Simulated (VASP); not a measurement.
# PrScO (P4/mmm) in VASP: a series of runs, part 2 of 2

VASP 6.6.1. The steps go on from the part before.

### 5 Relaxation of shape and atoms at fixed volume, PBE (17.13 Å³/atom)

This run uses another cell than the first one, of 17.13 Å³/atom.

File INCAR:

```
SYSTEM = PrScO
PREC = Accurate
ENCUT = 600
EDIFF = 1E-7
ISMEAR = 0
SIGMA = 0.1
LREAL = .False.
LASPH = .True.
NELM = 200
ALGO = Normal
ISIF = 4
LWAVE = .False.
LCHARG = .False.
GGA = PE
IBRION = 2
NSW = 50
EDIFFG = -0.01
GGA_COMPAT = .False.
NELMIN = 4
LMAXMIX = 6
```

File KPOINTS:

```
regular mesh
0
Gamma
  10 10 8
  0 0 0
```

File POSCAR:

```
PrScO
1.0
    3.5384710267      0.0000000000      0.0000000000
    0.0000000000      3.5384710267      0.0000000000
    0.0000000000      0.0000000000      4.1035964757
Pr Sc O
1 1 1
Direct
    0.0000000000      0.0000000000      0.5000000000
    0.5000000000      0.5000000000      0.0000000000
    0.5000000000      0.5000000000      0.5000000000
```

Potentials or basis: VASP PAW PBE potentials, release 64 (Pr_3, Sc_sv, O), 4f in core.

On the command line:

```
> cat potpaw_PBE.64/Pr_3/POTCAR potpaw_PBE.64/Sc_sv/POTCAR potpaw_PBE.64/O/POTCAR > POTCAR
> mpirun -np 1 vasp_std > vasp.out
```

OUTCAR:

```text
SYSTEM = PrScO
   PREC = Accurate
   ENCUT = 600
   EDIFF = 1E-7
   ISMEAR = 0
   LREAL = .False.
   LASPH = .True.
   NELM = 200
   ISIF = 4
   GGA = PE
   IBRION = 2
   NSW = 50
   EDIFFG = -0.01
   NELMIN = 4

 ion  position               nearest neighbor table
   1  0.000  0.000  0.500-   3 2.50   3 2.50   3 2.50   3 2.50   2 3.24   2 3.24   2 3.24   2 3.24
                             2 3.24   2 3.24   2 3.24   2 3.24
   2  0.500  0.500  0.000-   3 2.05   3 2.05   1 3.24   1 3.24   1 3.24   1 3.24   1 3.24   1 3.24
                             1 3.24   1 3.24
   3  0.500  0.500  0.500-   2 2.05   2 2.05   1 2.50   1 2.50   1 2.50   1 2.50

  LATTYP: Found a simple tetragonal cell.
 ALAT       =     3.5384710267
 C/A-ratio  =     1.1597089378

  Lattice vectors:

 A1 = (   3.5384710267,   0.0000000000,   0.0000000000)
 A2 = (   0.0000000000,   3.5384710267,   0.0000000000)
 A3 = (   0.0000000000,   0.0000000000,   4.1035964757)

Analysis of symmetry for initial positions (statically):
=====================================================================
 Subroutine PRICEL returns:
 Original cell was already a primitive cell.

 Routine SETGRP: Setting up the symmetry group for a
 simple tetragonal supercell.

 Subroutine GETGRP returns: Found 16 space group operations
 (whereof 16 operations were pure point group operations)
 out of a pool of 16 trial point group operations.

The static configuration has the point symmetry D_4h.

Analysis of symmetry for dynamics (positions and initial velocities):
=====================================================================
 Subroutine PRICEL returns:
 Original cell was already a primitive cell.

 Routine SETGRP: Setting up the symmetry group for a
 simple tetragonal supercell.

 Subroutine GETGRP returns: Found 16 space group operations
 (whereof 16 operations were pure point group operations)
 out of a pool of 16 trial point group operations.

The dynamic configuration has the point symmetry D_4h.

 Subroutine INISYM returns: Found 16 space group operations
 (whereof 16 operations are pure point group operations),
 and found     1 'primitive' translations

----------------------------------------------------------------------------------------

                                     Primitive cell

  volume of cell :      51.3802

  direct lattice vectors                    reciprocal lattice vectors
     3.538471027  0.000000000  0.000000000     0.282607938  0.000000000  0.000000000
     0.000000000  3.538471027  0.000000000     0.000000000  0.282607938  0.000000000
     0.000000000  0.000000000  4.103596476     0.000000000  0.000000000  0.243688678

  length of vectors
     3.538471027  3.538471027  4.103596476     0.282607938  0.282607938  0.243688678

  position of ions in fractional coordinates (direct lattice)
     0.000000000  0.000000000  0.500000000
     0.500000000  0.500000000  0.000000000
     0.500000000  0.500000000  0.500000000

  ion indices of the primitive-cell ions
   primitive index   ion index
                 1           1
                 2           2
                 3           3

[... 28 lines left out ...]
  0.000000  0.000000  0.000000      1.000000
  0.100000  0.000000  0.000000      4.000000
  0.200000  0.000000  0.000000      4.000000
  0.300000  0.000000  0.000000      4.000000
  0.400000  0.000000  0.000000      4.000000
  0.500000  0.000000  0.000000      2.000000
[... 16 lines left out ...]
  0.100000  0.000000  0.125000      8.000000
  0.200000  0.000000  0.125000      8.000000
 [... further k-points ...]
   k-points           NKPTS =    105   k-points in BZ     NKDIM =    105   number of bands    NBANDS=     18
   number of dos      NEDOS =    301   number of ions     NIONS =      3
   total plane-waves  NPLWV =  28224
   dimension x,y,z NGX =    28 NGY =   28 NGZ =   36
   dimension x,y,z NGXF=    56 NGYF=   56 NGZF=   72
   ions per type =               1   1   1
   NGX,Y,Z   is equivalent  to a cutoff of  13.16, 13.16, 14.58 a.u.
   NGXF,Y,Z  is equivalent  to a cutoff of  26.31, 26.31, 29.17 a.u.
 SYSTEM =  PrScO
   PREC   = accura    normal or accurate (medium, high low for compatibility)
   ISTART =      0    job   : 0-new  1-cont  2-samecut
   ICHARG =      2    charge: 1-file 2-atom 10-const
   ISPIN  =      1    spin polarized calculation?
   LNONCOLLINEAR =      F non collinear calculations
   LSORBIT =      F    spin-orbit coupling
   LASPH  =      T    aspherical Exc in radial PAW
   ENCUT  =  600.0 eV  44.10 Ry    6.64 a.u.   7.07  7.07  8.20*2*pi/ulx,y,z
   NELM   =    200;   NELMIN=  4; NELMDL= -5     # of ELM steps
   EDIFF  = 0.1E-06   stopping-criterion for ELM
   LREAL  =      F    real-space projection
   EDIFFG = -.1E-01   stopping-criterion for IOM
   NSW    =     50    number of steps for IOM
   IBRION =      2    ionic relax: 0-MD 1-quasi-New 2-CG
   NFREE  =      1    steps in history (QN), initial steepest desc. (CG)
   ISIF   =      4    stress and relaxation
   ISYM   =      2    0-nonsym 1-usesym 2-fastsym
   POTIM  = 0.5000    time-step for ionic-motion
   TEBEG  =    0.0;   TEEND  =   0.0 temperature during run
   PSTRESS=    0.0 pullay stress
   NELECT =      28.0000    total number of electrons
   NUPDOWN=      -1.0000    fix difference up-down
   EMIN   =  10.00;   EMAX   =-10.00  energy-range for DOS
   EFERMI =   0.00;   METHOD = LEGACY
   ISMEAR =     0;   SIGMA  =   0.10  broadening in eV -4-tet -1-fermi 0-gaus
   EFERMI_NEDOS =   21; number of points for ismear=-14 and -15
   IALGO  =     38    algorithm
   IMIX   =      4    mixing-type and parameters
     AMIX     =   0.40;   BMIX     =  1.00
     AMIX_MAG =   1.60;   BMIX_MAG =  1.00
  volume/ion in A,a.u.               =      17.13       115.58
  Fermi-wavevector in a.u.,A,eV,Ry     =   1.337197  2.526937 24.328536  1.788097
  Thomas-Fermi vector in A             =   2.465765
   LORBIT       =      0    0 simple, 1 ext, 2 COOP (PROOUT), +10 PAW based schemes
   GGA     = PE    functional components
   LHFCALC =     F    Hartree Fock is set to
   AEXX    =    0.0000 exact exchange contribution
   IVDW    =     0    specifies the selected vdW correction
   LEPSILON=     F    determine dielectric tensor
   LRPA    =     F    only Hartree local field effects (RPA)
 conjugate gradient relaxation of ions
 non-spin polarized calculation
 Gauss-broadening in eV      SIGMA  =   0.10
  energy-cutoff  :      600.00
  volume of cell :       51.38
 maximum number of plane-waves:      1742
   NGX = 15   NGY = 15   NGZ = 17

--------------------------------------- Ionic step        1  -------------------------------------------

 number of electron      28.0000006 magnetization

 Free energy of the ion-electron system (eV)
  ---------------------------------------------------
  ext. energy  EPLUGINS =         0.00000000
  ---------------------------------------------------
  free energy    TOTEN  =       -21.57828076 eV

  energy without entropy =      -21.57223385  energy(sigma->0) =      -21.57525730

------------------------ aborting loop because EDIFF is reached ----------------------------------------

  FORCE on cell =-STRESS in cart. coord.  units (eV):
  Direction    XX          YY          ZZ          XY          YZ          ZX
  --------------------------------------------------------------------------------------
  -------------------------------------------------------------------------------------
  Total        4.6043346      4.6043346      5.4991504      0.0000000      0.0000000      0.0000000
  in kB      143.5758923    143.5758923    171.4787245      0.0000000      0.0000000      0.0000000
  external PRESSURE =     152.8768364 kB  Pullay stress =       0.0000000 kB
[... 61 lines left out ...]
--------------------------------------- Ionic step        3  -------------------------------------------

 number of electron      28.0000004 magnetization

 Free energy of the ion-electron system (eV)
  ---------------------------------------------------
  ext. energy  EPLUGINS =         0.00000000
  ---------------------------------------------------
  free energy    TOTEN  =       -21.58141317 eV

  energy without entropy =      -21.57543613  energy(sigma->0) =      -21.57842465

 E-fermi :   5.7815     XC(G=0): -11.1502

 val. band max:        5.7794764938   @ k =   0.3000   0.3000   0.2500
 cond. band min:       5.8011337975   @ k =   0.5000   0.2000   0.3750
 fundamental gap:      0.0216573038
 Fermi energy:         5.7814550133

 k-point     1 :       0.0000    0.0000    0.0000
  band No.  band energies     occupation
      1     -43.4514      2.00000
      2     -30.2241      2.00000
      3     -22.2896      2.00000
      4     -22.0763      2.00000
      5     -22.0763      2.00000
      6     -14.1902      2.00000
[... 481 lines left out ...]
      5     -22.0709      2.00000
      6     -14.6789      2.00000
[... 10 lines left out ...]
     17       8.0917      0.00000
     18       8.2380      0.00000

 [... further k-points ...]
[... 5 lines left out ...]
  --------------------------------------------------------------------------------------
  -------------------------------------------------------------------------------------
  Total        4.8035754      4.8035754      4.8042909      0.0000000      0.0000000      0.0000000
  in kB      149.7887705    149.7887705    149.8110830      0.0000000      0.0000000      0.0000000
  external PRESSURE =     149.7962080 kB  Pullay stress =       0.0000000 kB
[... 18 lines left out ...]
  FREE ENERGIE OF THE ION-ELECTRON SYSTEM (eV)
  ---------------------------------------------------
  free  energy   TOTEN  =       -21.5814131705 eV

  energy  without entropy=      -21.5754361289  energy(sigma->0) =      -21.57842465

 reached required accuracy - stopping structural energy minimisation
```

CONTCAR:

```text
PrScO
   1.00000000000000
     3.5260468992252916    0.0000000000000000    0.0000000000000000
     0.0000000000000000    3.5260468992252916    0.0000000000000000
     0.0000000000000000    0.0000000000000000    4.1325657028701075
  Pr              Sc              O
     1     1     1
Direct
     0.0000000000000000    0.0000000000000000    0.5000000000000000
     0.5000000000000000    0.5000000000000000    0.0000000000000000
     0.5000000000000000    0.5000000000000000    0.5000000000000000

  0.00000000E+00  0.00000000E+00  0.00000000E+00
  0.00000000E+00  0.00000000E+00  0.00000000E+00
  0.00000000E+00  0.00000000E+00  0.00000000E+00
```

Run time: 2.4 min. Hardware: 1 thread of Intel Xeon Platinum 8488C (Sapphire Rapids), shared host; peak memory 0.29 GiB.

What came out:

| Quantity | Value |
| --- | --- |
| Free energy | -21.5814 eV |
| Energy gained by relaxing | 1.0 meV/atom |
| Ionic steps | 3 |
| Pressure after relaxing | 15.0 GPa |
| Band gap on the k mesh | zero (bands 14 and 15 overlap by 1.87 eV) |

The path:
| step | energy change (eV) | largest force (eV/Å) | pressure (GPa) | volume (Å³) |
| --- | --- | --- | --- | --- |
| 1 | 0.0000 | 0.0000 | 15.29 | 51.38 |
| 2 | -0.0027 | 0.0000 | 14.89 | 51.38 |
| 3 | -0.0031 | 0.0000 | 14.98 | 51.38 |

Final structure:
```
Pr Sc O
1.0
     3.52605    0.00000    0.00000
     0.00000    3.52605    0.00000
     0.00000    0.00000    4.13257
Pr Sc O
1 1 1
Direct
  0.00000 0.00000 0.50000
  0.50000 0.50000 0.00000
  0.50000 0.50000 0.50000
```

Caveat: spin-orbit coupling is left out, which moves the levels of the heavy elements; the 4f electrons are frozen in the core, so they carry no moment and show no levels; the run has no spin polarisation. With open d or f shells a metallic result of PBE can be an artefact of self-interaction; +U or a hybrid may open a gap.

### 6 Overview

```csv
task,cell,k mesh,smearing,gap on the mesh (eV),pressure (GPa),relaxed volume (Å³/atom)
relaxation of cell and atoms,"relaxed from a = 3.722, b = 3.722, c = 4.235 Å, 3 atoms, atomic positions A",10 × 10 × 8,gaussian 0.1 eV,none,0.0,19.49
relaxation of cell and atoms,"relaxed from a = 3.162, b = 3.162, c = 5.535 Å, 3 atoms, atomic positions B",12 × 12 × 6,gaussian 0.1 eV,none,0.1,18.36
single point,"a = 3.719, b = 4.222, c = 7.437 Å, 6 atoms, atomic positions C",6 × 6 × 4,gaussian 0.2 eV,none,0.4,-
relaxation of shape and atoms at fixed volume,"relaxed from a = 3.538, b = 3.538, c = 4.104 Å, 3 atoms, atomic positions A",10 × 10 × 8,gaussian 0.1 eV,none,15.0,-
```

Alike in all rows: level PBE; potentials or basis VASP PAW PBE potentials, release 64 (Pr_3, Sc_sv, O), 4f in core; no spin polarisation; cutoff (eV) 600.

Caveats: spin-orbit coupling is left out, which moves the levels of the heavy elements; the 4f electrons are frozen in the core, so they carry no moment and show no levels; the run has no spin polarisation.

Total energies depend on the potentials used, so only differences within one code and one set of settings carry meaning.

The gap in the log of VASP goes by the Fermi energy; the results here count the filled bands.